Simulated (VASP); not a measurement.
Here is a VASP 6.6.1 calculation.

File INCAR:

```
PREC = Accurate ; ENCUT = 520
EDIFF = 1E-6 ; ISMEAR = 0
SIGMA = 0.15 ; LREAL = False
LASPH = True ; NELM = 80
ALGO = Normal ; ISIF = 2
LWAVE = False ; LCHARG = False
GGA = PE ; IVDW = 12
NBANDS = 21
```

The input KPOINTS:

```
Automatic mesh
0
Gamma
  18 18 4
```

POSCAR

```
B2O
1.0
    2.4971787081      0.0000000000      0.0000000000
   -1.2485893540      2.1626201990      0.0000000000
    0.0000000000      0.0000000000      9.4936548633
B O
4 2
Direct
    0.0000000000      0.0000000000      0.4099026039
    0.0000000000      0.0000000000      0.5900973961
    0.6666666667      0.3333333333      0.0137226966
    0.3333333333      0.6666666667      0.9862773034
    0.6666666667      0.3333333333      0.3525784977
    0.3333333333      0.6666666667      0.6474215023
```

Potentials or basis: VASP PAW PBE potentials, release 64 (B, O).

Command:

```sh
$ cat potpaw_PBE.64/B/POTCAR potpaw_PBE.64/O/POTCAR > POTCAR
$ mpirun -np 1 vasp_std > vasp.out
```

(1) What does it give for the dispersion energy per atom?

(2) Predict the pressure.

Results:

(1) -0.140 eV.

(2) 24.1 GPa.

Caveat: the cell differs from its parent crystal (atoms shifted along a free coordinate); the stress differs along the axes, from 7 to 33 GPa.

Run time: the PBE+D3(BJ) single point behind this (6 atoms in its input) took 3.7 min on one MPI rank of Intel Xeon 8481C. The host was shared with other jobs.
